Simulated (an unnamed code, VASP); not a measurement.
**One calculation of TiAl, two programs**

```
Ti Al
1.0
     3.15647    0.00000    0.00000
     0.00000    3.15647    0.00000
     0.00000    0.00000    3.25117
Ti Al
1 1
Direct
  0.00000 0.00000 0.00000
  0.50000 0.50000 0.50000
```

Change from the starting cell: strain +0.000 along x and y, +0.030 along z, atoms carried along.

Alike in both runs: task single point; functional PBEsol; k mesh 20 × 20 × 20; occupations gaussian, width 0.15 eV; no spin polarisation.

|  | VASP | unnamed code |
| --- | --- | --- |
| version | VASP 6.6.1 | unnamed code |
| potentials or method | VASP PAW PBE potentials, release 64 (Ti_sv, Al) | scalar-relativistic, plane waves, PAW |
| plane-wave cutoff (eV) | 520 | 420 |
| valence electrons in the cell | 15 | 15 |

|  | VASP | unnamed code | unnamed code less VASP |
| --- | --- | --- | --- |
| gap on the k mesh at the Fermi level (eV) | none | none | - |
| pressure (GPa) | -3.2 | -3.3 | -0.05 |
| traceless stress, the component that is largest in VASP (GPa) | 1.42 | 1.42 | +0.002 |

VASP's potentials were made for PBE, not for PBEsol. A gap of «none» marks a metal or a gap that the smearing closes. With one functional, cell and mesh, what is left measures potentials, basis and numerics.

Run times:

- unnamed code: 2.6 s of wall time on 2 threads of an AMD EPYC 9R45 (Zen 5), started by `dft run input.yaml --threads 2 --pin off --max-ram 5120MiB --backend cpu --events-out ev --progress --plain --runs-dir out`.

Each run was timed once on a host shared with other jobs, which can slow it. A time includes anything else that the run computed. The unnamed code was a development build.
